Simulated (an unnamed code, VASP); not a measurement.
**NaAg2I3: VASP beside the unnamed code**

```
Na Ag I
1.0
     7.84902    0.00000    0.00000
    -3.92451    6.79745    0.00000
     0.00000    0.00000    4.20979
Na Ag I
1 2 3
Cartesian
  0.0000 0.0000 2.1049
  0.0000 4.5316 0.0000
  3.9245 2.2658 0.0000
  3.9245 0.0000 2.1049
  -1.9623 3.3987 2.1049
  1.9623 3.3987 2.1049
```

Alike in both runs: task relaxation of cell and atoms; functional PBE; k mesh 6 × 6 × 8; occupations gaussian, width 0.01 eV; no spin polarisation.

|  | VASP | unnamed code |
| --- | --- | --- |
| version | VASP 6.6.1 | unnamed code |
| potentials or method | VASP PAW PBE potentials, release 64 (Na_pv, Ag, I) | scalar-relativistic, plane waves, PAW |
| plane-wave cutoff (eV) | 600 | 420 |
| valence electrons in the cell | 50 | 98 |

The unnamed code gave:

- gap on the k mesh at the Fermi level, each at its own relaxed structure (eV): 0.11
- relaxed volume (Å³/atom): 37.52
- relaxed length of the cell vector where the two differ most in proportion (Å): 7.857

Task: What did VASP give for the same quantities?

Result: gap on the k mesh at the Fermi level, each at its own relaxed structure (eV): 0.11; relaxed volume (Å³/atom): 37.49; relaxed length of the cell vector where the two differ most in proportion (Å): 7.854.

VASP's potentials hold 50 valence electrons a cell and the unnamed code's 98, so a difference there can come from the potentials and not from the codes.

Spin-orbit coupling is off throughout.

How long it took:

- unnamed code: 65 s of wall time on 1 thread of an Arm Neoverse V2, started by `dft run input.yaml --threads 1 --pin off --max-ram 2560MiB --backend cpu --events-out ev --progress --plain --runs-dir out`.

Each run was timed once on a shared host, so it is rough. The unnamed code's time covers its whole relaxation, of 3 steps. The unnamed code was a development build.
